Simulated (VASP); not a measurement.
# GaSb (F-43m) in VASP: single point with LDA

Aim: the single point of GaSb with LDA.

Program: VASP 6.6.1. These are calculated values, not measurements. Logs are shortened: lines on timing, memory, paths and dates and some standing lists are left out, and cuts for length are marked.

## Step 1: The cell of the first run

Symmetry: F-43m, No. 216, cubic system. Conventional cell: a = 6.049 Å, b = 6.049 Å, c = 6.049 Å, α = 90.00°, β = 90.00°, γ = 90.00°. Within 3.5 Å of Ga (site symmetry -43m) lie 4 Sb at 2.62 Å. Sb (site symmetry -43m) has 4 Ga at 2.62 Å within 3.5 Å.

## Step 2: Single point, LDA

POSCAR reads:

```
GaSb
1.0
    0.0000000000      3.0244648465      3.0244648465
    3.0244648465      0.0000000000      3.0244648465
    3.0244648465      3.0244648465      0.0000000000
Ga Sb
1 1
Direct
    0.0000000000      0.0000000000      0.0000000000
    0.2500000000      0.2500000000      0.2500000000
```

INCAR.step1 reads:

```
SYSTEM = GaSb
PREC = Accurate
ENCUT = 400
EDIFF = 1E-6
ISMEAR = 0
SIGMA = 0.1
LREAL = .FALSE.
LASPH = .TRUE.
NELM = 120
ALGO = Normal
ISIF = 2
LWAVE = .FALSE.
LCHARG = .TRUE.
GGA = CA
NBANDS = 16
GGA_COMPAT = .FALSE.
NEDOS = 2001
LORBIT = 11
```

KPOINTS.step1 reads:

```
regular mesh
0
G
  12 12 12
  0 0 0
```

INCAR.step2 reads:

```
SYSTEM = GaSb
PREC = Accurate
ENCUT = 400
EDIFF = 1E-6
ISMEAR = -5
SIGMA = 0.1
LREAL = .FALSE.
LASPH = .TRUE.
NELM = 120
ALGO = Normal
ISIF = 2
LWAVE = .FALSE.
LCHARG = .FALSE.
GGA = CA
LORBIT = 10
NEDOS = 1001
ICHARG = 11
GGA_COMPAT = .FALSE.
```

KPOINTS.step2 reads:

```
regular mesh
0
G
  18 18 18
  0 0 0
```

Potentials or basis: VASP PAW LDA potentials, release 64 (Ga_d, Sb).

Started as:

```console
$ cat potpaw_LDA.64/Ga_d/POTCAR potpaw_LDA.64/Sb/POTCAR > POTCAR
$ cp INCAR.step1 INCAR
$ cp KPOINTS.step1 KPOINTS
$ mpirun -np 1 vasp_std > vasp.out
$ cp INCAR.step2 INCAR
$ cp KPOINTS.step2 KPOINTS
$ mpirun -np 1 vasp_std > vasp.out
```

OUTCAR:

```text
SYSTEM = GaSb
   PREC = Accurate
   ENCUT = 400
   EDIFF = 1E-6
   ISMEAR = -5
   LREAL = .FALSE.
   LASPH = .TRUE.
   NELM = 120
   ISIF = 2
   GGA = CA
   LORBIT = 10
   ICHARG = 11

 ion  position               nearest neighbor table
   1  0.000  0.000  0.000-   2 2.62   2 2.62   2 2.62   2 2.62
   2  0.250  0.250  0.250-   1 2.62   1 2.62   1 2.62   1 2.62

  LATTYP: Found a face centered cubic cell.
 ALAT       =     6.0489296930

  Lattice vectors:

 A1 = (   0.0000000000,   3.0244648465,   3.0244648465)
 A2 = (   3.0244648465,   0.0000000000,   3.0244648465)
 A3 = (   3.0244648465,   3.0244648465,   0.0000000000)

Analysis of symmetry for initial positions (statically):
=====================================================================
 Subroutine PRICEL returns:
 Original cell was already a primitive cell.

 Routine SETGRP: Setting up the symmetry group for a
 face centered cubic supercell.

 Subroutine GETGRP returns: Found 24 space group operations
 (whereof 24 operations were pure point group operations)
 out of a pool of 48 trial point group operations.

The static configuration has the point symmetry T_d .

Analysis of symmetry for dynamics (positions and initial velocities):
=====================================================================
 Subroutine PRICEL returns:
 Original cell was already a primitive cell.

 Routine SETGRP: Setting up the symmetry group for a
 face centered cubic supercell.

 Subroutine GETGRP returns: Found 24 space group operations
 (whereof 24 operations were pure point group operations)
 out of a pool of 48 trial point group operations.

The dynamic configuration has the point symmetry T_d .

 Subroutine INISYM returns: Found 24 space group operations
 (whereof 24 operations are pure point group operations),
 and found     1 'primitive' translations

----------------------------------------------------------------------------------------

                                     Primitive cell

  volume of cell :      55.3319

  direct lattice vectors                    reciprocal lattice vectors
     0.000000000  3.024464846  3.024464846    -0.165318503  0.165318503  0.165318503
     3.024464846  0.000000000  3.024464846     0.165318503 -0.165318503  0.165318503
     3.024464846  3.024464846  0.000000000     0.165318503  0.165318503 -0.165318503

  length of vectors
     4.277239205  4.277239205  4.277239205     0.286340046  0.286340046  0.286340046

  position of ions in fractional coordinates (direct lattice)
     0.000000000  0.000000000  0.000000000
     0.250000000  0.250000000  0.250000000

  ion indices of the primitive-cell ions
   primitive index   ion index
                 1           1
                 2           2

----------------------------------------------------------------------------------------

 KPOINTS: regular mesh

Automatic generation of k-mesh.
 Grid dimensions read from file:
 generate k-points for:   18   18   18

 Generating k-lattice:

  Cartesian coordinates                     Fractional coordinates (reciprocal lattice)
    -0.009184361  0.009184361  0.009184361     0.055555556  0.000000000  0.000000000
     0.009184361 -0.009184361  0.009184361     0.000000000  0.055555556  0.000000000
     0.009184361  0.009184361 -0.009184361     0.000000000  0.000000000  0.055555556

  Length of vectors
     0.015907780  0.015907780  0.015907780

  Shift w.r.t. Gamma in fractional coordinates (k-lattice)
     0.000000000  0.000000000  0.000000000

 TETIRR: Found    806 inequivalent tetrahedra from    34992

 Subroutine IBZKPT returns following result:
 ===========================================

 Found    195 irreducible k-points:

 Following reciprocal coordinates:
            Coordinates               Weight
  0.000000  0.000000  0.000000      1.000000
  0.055556  0.000000  0.000000      8.000000
  0.111111  0.000000  0.000000      8.000000
  0.166667  0.000000  0.000000      8.000000
  0.222222  0.000000  0.000000      8.000000
  0.277778  0.000000  0.000000      8.000000
[... 16 lines left out ...]
 -0.277778  0.055556  0.000000     24.000000
 -0.222222  0.055556  0.000000     24.000000
 [... further k-points ...]
   k-points           NKPTS =    195   k-points in BZ     NKDIM =    195   number of bands    NBANDS=     13
   number of dos      NEDOS =   1001   number of ions     NIONS =      2
   total plane-waves  NPLWV =  21952
   dimension x,y,z NGX =    28 NGY =   28 NGZ =   28
   dimension x,y,z NGXF=    56 NGYF=   56 NGZF=   56
   ions per type =               1   1
   NGX,Y,Z   is equivalent  to a cutoff of  10.88, 10.88, 10.88 a.u.
   NGXF,Y,Z  is equivalent  to a cutoff of  21.77, 21.77, 21.77 a.u.
 SYSTEM =  GaSb
   PREC   = accura    normal or accurate (medium, high low for compatibility)
   ISTART =      0    job   : 0-new  1-cont  2-samecut
   ICHARG =     11    charge: 1-file 2-atom 10-const
   ISPIN  =      1    spin polarized calculation?
   LNONCOLLINEAR =      F non collinear calculations
   LSORBIT =      F    spin-orbit coupling
   LASPH  =      T    aspherical Exc in radial PAW
   ENCUT  =  400.0 eV  29.40 Ry    5.42 a.u.   6.98  6.98  6.98*2*pi/ulx,y,z
   NELM   =    120;   NELMIN=  2; NELMDL=  0     # of ELM steps
   EDIFF  = 0.1E-05   stopping-criterion for ELM
   LREAL  =      F    real-space projection
   EDIFFG = 0.1E-04   stopping-criterion for IOM
   NSW    =      0    number of steps for IOM
   IBRION =     -1    ionic relax: 0-MD 1-quasi-New 2-CG
   NFREE  =      0    steps in history (QN), initial steepest desc. (CG)
   ISIF   =      2    stress and relaxation
   ISYM   =      2    0-nonsym 1-usesym 2-fastsym
   POTIM  = 0.5000    time-step for ionic-motion
   TEBEG  =    0.0;   TEEND  =   0.0 temperature during run
   PSTRESS=    0.0 pullay stress
   NELECT =      18.0000    total number of electrons
   NUPDOWN=      -1.0000    fix difference up-down
   EMIN   =  10.00;   EMAX   =-10.00  energy-range for DOS
   EFERMI =   0.00;   METHOD = LEGACY
   ISMEAR =    -5;   SIGMA  =   0.10  broadening in eV -4-tet -1-fermi 0-gaus
   EFERMI_NEDOS =   21; number of points for ismear=-14 and -15
   IALGO  =     38    algorithm
   IMIX   =      4    mixing-type and parameters
     AMIX     =   0.40;   BMIX     =  1.00
     AMIX_MAG =   1.60;   BMIX_MAG =  1.00
  volume/ion in A,a.u.               =      27.67       186.70
  Fermi-wavevector in a.u.,A,eV,Ry     =   1.125919  2.127678 17.248017  1.267693
  Thomas-Fermi vector in A             =   2.262598
   LORBIT       =     10    0 simple, 1 ext, 2 COOP (PROOUT), +10 PAW based schemes
   GGA     = CA    functional components
   LHFCALC =     F    Hartree Fock is set to
   AEXX    =    0.0000 exact exchange contribution
   IVDW    =     0    specifies the selected vdW correction
   LEPSILON=     F    determine dielectric tensor
   LRPA    =     F    only Hartree local field effects (RPA)
 non-spin polarized calculation
 Fermi weights with tetrahedron method with Bloechl corrections
  energy-cutoff  :      400.00
  volume of cell :       55.33
 maximum number of plane-waves:      1019

 number of electron      17.9999999 magnetization

 Free energy of the ion-electron system (eV)
  ---------------------------------------------------
  ext. energy  EPLUGINS =         0.00000000
  ---------------------------------------------------
  free energy    TOTEN  =        -8.67520715 eV

  energy without entropy =       -8.67520715  energy(sigma->0) =       -8.67520715

 E-fermi :   5.0599     XC(G=0):  -9.5442

 val. band max:        5.0341305840   @ k =   0.0000   0.0000   0.0000
 cond. band min:       5.1549330457   @ k =   0.0000   0.0000   0.0000
 fundamental gap:      0.1208024617
 Fermi energy:         5.0598514111

 k-point     1 :       0.0000    0.0000    0.0000
  band No.  band energies     occupation
      1     -10.1773      2.00000
      2     -10.1773      2.00000
      3     -10.1773      2.00000
      4     -10.1215      2.00000
      5     -10.1215      2.00000
      6      -6.7228      2.00000
      7       5.0341      2.00000
      8       5.0341      2.00000
      9       5.0341      2.00000
     10       5.1549      0.00000
     11       7.7767      0.00000
     12       7.7767      0.00000
     13       7.7767      0.00000

 k-point     2 :       0.0556    0.0000    0.0000
  band No.  band energies     occupation
      1     -10.1783      2.00000
      2     -10.1769      2.00000
      3     -10.1769      2.00000
      4     -10.1215      2.00000
      5     -10.1215      2.00000
      6      -6.6896      2.00000
      7       4.1998      2.00000
      8       4.9728      2.00000
      9       4.9728      2.00000
     10       5.7822      0.00000
     11       7.8592      0.00000
     12       7.8592      0.00000
     13       7.8838      0.00000

 k-point     3 :       0.1111    0.0000    0.0000
  band No.  band energies     occupation
      1     -10.1812      2.00000
      2     -10.1757      2.00000
      3     -10.1757      2.00000
      4     -10.1218      2.00000
      5     -10.1218      2.00000
      6      -6.5909      2.00000
      7       3.2389      2.00000
      8       4.8143      2.00000
      9       4.8143      2.00000
     10       6.0806      0.00000
     11       8.0724      0.00000
     12       8.0724      0.00000
     13       8.3009      0.00000

 k-point     4 :       0.1667    0.0000    0.0000
  band No.  band energies     occupation
      1     -10.1855      2.00000
      2     -10.1740      2.00000
      3     -10.1740      2.00000
      4     -10.1220      2.00000
      5     -10.1220      2.00000
      6      -6.4292      2.00000
      7       2.2746      2.00000
      8       4.6083      2.00000
      9       4.6083      2.00000
     10       6.0560      0.00000
     11       8.3385      0.00000
     12       8.3385      0.00000
     13       9.0020      0.00000

 k-point     5 :       0.2222    0.0000    0.0000
  band No.  band energies     occupation
      1     -10.1907      2.00000
      2     -10.1719      2.00000
      3     -10.1719      2.00000
      4     -10.1221      2.00000
      5     -10.1221      2.00000
      6      -6.2096      2.00000
      7       1.3456      2.00000
      8       4.3957      2.00000
      9       4.3957      2.00000
     10       5.9096      0.00000
     11       8.5752      0.00000
     12       8.5752      0.00000
     13       9.8326      0.00000
[... 257 lines left out ...]
 k-point    22 :      -0.3333    0.0556    0.0000
  band No.  band energies     occupation
      1     -10.2033      2.00000
      2     -10.1674      2.00000
      3     -10.1667      2.00000
      4     -10.1226      2.00000
      5     -10.1216      2.00000
      6      -5.5136      2.00000
      7      -0.5218      2.00000
      8       3.5490      2.00000
      9       4.0708      2.00000
     10       5.8850      0.00000
     11       8.7401      0.00000
     12       8.8488      0.00000
     13      11.4234      0.00000

 k-point    23 :      -0.2778    0.0556    0.0000
  band No.  band energies     occupation
      1     -10.1986      2.00000
      2     -10.1692      2.00000
      3     -10.1682      2.00000
      4     -10.1228      2.00000
      5     -10.1216      2.00000
      6      -5.8164      2.00000
      7       0.2035      2.00000
      8       3.6742      2.00000
      9       4.2562      2.00000
     10       6.0070      0.00000
     11       8.6502      0.00000
     12       8.8636      0.00000
     13      10.8168      0.00000

 k-point    24 :      -0.2222    0.0556    0.0000
  band No.  band energies     occupation
      1     -10.1934      2.00000
      2     -10.1713      2.00000
      3     -10.1701      2.00000
      4     -10.1228      2.00000
      5     -10.1216      2.00000
      6      -6.0968      2.00000
      7       1.0268      2.00000
      8       3.8512      2.00000
      9       4.4656      2.00000
     10       6.1522      0.00000
     11       8.4870      0.00000
     12       8.7495      0.00000
     13      10.0981      0.00000

 [... further k-points ...]
[... 5 lines left out ...]
  --------------------------------------------------------------------------------------
  -------------------------------------------------------------------------------------
  Total        0.0194630      0.0194630      0.0194630     -0.0000000      0.0000000      0.0000000
  in kB        0.5635655      0.5635655      0.5635655     -0.0000000      0.0000000      0.0000000
  external PRESSURE =       0.5635655 kB  Pullay stress =       0.0000000 kB

 VOLUME and BASIS-vectors are now :
 -----------------------------------------------------------------------------
  energy-cutoff  :      400.00
  volume of cell :       55.33
      direct lattice vectors                 reciprocal lattice vectors
     0.000000000  3.024464846  3.024464846    -0.165318503  0.165318503  0.165318503
     3.024464846  0.000000000  3.024464846     0.165318503 -0.165318503  0.165318503
     3.024464846  3.024464846  0.000000000     0.165318503  0.165318503 -0.165318503

 POSITION                                       TOTAL-FORCE (eV/Angst)
 -----------------------------------------------------------------------------------
      0.00000      0.00000      0.00000        -0.000000     -0.000000     -0.000000
      1.51223      1.51223      1.51223         0.000000      0.000000      0.000000
 -----------------------------------------------------------------------------------
    total drift:                                0.000001      0.000001      0.000001

  FREE ENERGIE OF THE ION-ELECTRON SYSTEM (eV)
  ---------------------------------------------------
  free  energy   TOTEN  =        -8.6752071451 eV

  energy  without entropy=       -8.6752071451  energy(sigma->0) =       -8.67520715

 total charge

# of ion       s       p       d       tot
------------------------------------------
    1        0.921   0.800   9.966  11.687
    2        1.136   1.364   0.032   2.531
--------------------------------------------------
tot          2.057   2.164   9.998  14.218
```

Wall time 1.8 min (1 thread of Intel Xeon 8481C, shared host); peak memory 0.22 GiB.

What came out:

- Valence electrons inside the program's atomic spheres: Ga 11.69; Sb 2.53

Caveat: spin-orbit coupling is left out, which moves the levels of the heavy elements.
